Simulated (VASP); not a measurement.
Set up this calculation in VASP 6.6.1, as the native input.

```yaml
Task: single point
Functional: PBEsol
Dispersion: D4
Potentials_or_basis: VASP PAW PBE potentials, release 64 (Se, W_sv)
Cutoff: 400 eV
k_mesh: 12 × 12 × 1
Occupations: gaussian, width 0.04 eV
Spin: no spin polarisation
Dipole_correction: yes
Further_INCAR_settings: ALGO = Normal; EDIFF = 1e-06; NBANDS = 20; NELMDL = -8
```

The structure of WSe2 (v_r2.a) lies in POSCAR:

```
WSe2
1.0
    3.2196941281      0.0000000000      0.0000000000
   -1.6098470640      2.7883369073      0.0000000000
    0.0000000000      0.0000000000     24.7600000000
Se W
2 1
Direct
    0.6666666667      0.3333333333      0.2950603635
    0.6666666667      0.3333333333      0.4315330942
    0.3333333333      0.6666666667      0.3633046678
```

One way to write it, as run:

INCAR

```
PREC     = Accurate       # precision mode
ENCUT    = 400            # plane-wave cutoff, eV
EDIFF    = 1E-6           # SCF threshold, eV
ISMEAR   = 0              # smearing method
SIGMA    = 0.04           # smearing width, eV
LREAL    = F              # projectors in reciprocal space
LASPH    = T              # aspherical terms in the spheres
NELM     = 120            # most SCF steps
ALGO     = Normal         # electronic algorithm
ISIF     = 2              # what is computed and relaxed
LWAVE    = F              # write WAVECAR
LCHARG   = T              # write CHGCAR
LDIPOL   = T            
IDIPOL   = 3            
DIPOL    = 0.5 0.5 0.363
GGA      = PS             # functional
IVDW     = 13             # dispersion correction
LELF     = T              # ELF
LVHAR    = T            
LVACPOTAV= T            
NBANDS   = 20             # bands
GGA_COMPAT= F            
NELMDL   = -8
```

KPOINTS

```
regular mesh
0
Gamma
  12 12 1
```

Potentials or basis: VASP PAW PBE potentials, release 64 (Se, W_sv).

Command:

```sh
$ cat potpaw_PBE.64/Se/POTCAR potpaw_PBE.64/W_sv/POTCAR > POTCAR
$ mpirun -np 1 vasp_std > vasp.out
```

It gave:

```yaml
Largest_force: 0.071 eV/Å
Band_gap_on_the_k_mesh: 1.61 eV, indirect (least direct gap 1.91 eV)
Dispersion_energy_per_atom: -0.198 eV
```

Caveat: the PAW data sets were made with another functional, which shifts forces and pressure a little; spin-orbit coupling is left out, which moves the levels of the heavy elements.

Run time: 110 s on 1 thread of Intel Xeon 6975P-C, on a shared host, peak memory 0.31 GiB.
